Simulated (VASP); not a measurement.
Here is a VASP 6.6.1 calculation.

INCAR

```
ALGO = Normal
EDIFF = 1E-6
ENCUT = 520
GGA = PE
GGA_COMPAT = F
ISIF = 2
ISMEAR = -1
LASPH = T
LCHARG = T
LELF = T
LREAL = F
LVHAR = T
LWAVE = F
NBANDS = 106
NELM = 120
PREC = Accurate
SIGMA = 0.01
```

File KPOINTS:

```
k-points
0
Gamma
  1 1 1
```

Contents of POSCAR:

```
Ti7SiO15
1.0
    4.6435389800      4.6435389800      0.0000000000
   -4.6435389800      4.6435389800      0.0000000000
    0.0000000000      0.0000000000      5.9273749100
Ti Si O
7 1 15
Direct
    0.0132689744      0.5018000301      0.0375528802
    0.4985924550      0.0018198404     -0.0026151543
   -0.0036896428      0.0018065962      0.2825181510
    0.0086439460      0.5018009992      0.5386178618
    0.4866990478      0.0017835535      0.5094712324
   -0.0113961572      0.0018049811      0.7812750282
    0.5016109502      0.5017690193      0.7627536757
    0.5633004291      0.5017811867      0.3118161122
    0.1790162640      0.5017946463      0.2622749571
    0.7043249802      0.0017998126      0.2041318490
   -0.0047866509      0.2095177846     -0.0238729627
   -0.0047872970      0.7940814142     -0.0238753246
    0.4865338721      0.5017227184      0.0560932968
    0.2935297853      0.0017951825      0.2109152903
    0.8066333708      0.5017876473      0.2629761106
    0.2051990958      0.5017942156      0.7513415412
    0.6928067179      0.0018022892      0.7211064029
   -0.0002974025      0.2036341256      0.4855854478
    0.5073544144      0.7027797148      0.4671187570
   -0.0002974025      0.7999646425      0.4855726259
    0.5073541991      0.3008141002      0.4671366401
    0.2945285925      0.0017994896      0.7255009284
    0.7845888698      0.5017967998      0.7214576545
```

Potentials or basis: VASP PAW PBE potentials, release 64 (Ti_sv, Si, O).

The run is started by

```sh
$ cat potpaw_PBE.64/Ti_sv/POTCAR potpaw_PBE.64/Si/POTCAR potpaw_PBE.64/O/POTCAR > POTCAR
$ mpirun -np 1 vasp_gam > vasp.out
```

Predict the pressure.

6.9 GPa.

Estimate the band gap on the k mesh.

0.63 eV.

What does it give for the largest force?

0.182 eV/Å.

Forces in eV/Å, atoms in the order of the input:
```
Ti  -0.069 -0.068 -0.125
Ti  -0.003 -0.005 -0.069
Ti  -0.005 -0.006 -0.124
Ti  -0.020 -0.019 -0.052
Ti   0.003  0.003 -0.123
Ti   0.001  0.000 -0.108
Ti  -0.033 -0.031 -0.059
Si  -0.045 -0.042  0.010
O    0.105  0.106  0.103
O    0.020  0.020  0.038
O   -0.029  0.032  0.056
O    0.032 -0.029  0.056
O    0.017  0.016  0.060
O   -0.019 -0.018  0.038
O    0.003  0.003 -0.003
O    0.031  0.032  0.046
O    0.035  0.035  0.041
O   -0.037  0.037  0.060
O    0.003  0.012 -0.001
O    0.037 -0.037  0.060
O    0.014  0.000  0.001
O   -0.050 -0.050  0.060
O    0.009  0.010  0.034
```

Caveat: the k points lie up to 1.06 Å⁻¹ apart.

The PBE single point behind this (23 atoms in its input) took 35 s (wall time) on one MPI rank of AMD EPYC 9R45 (Zen 5). The host was shared, so the time is rough.
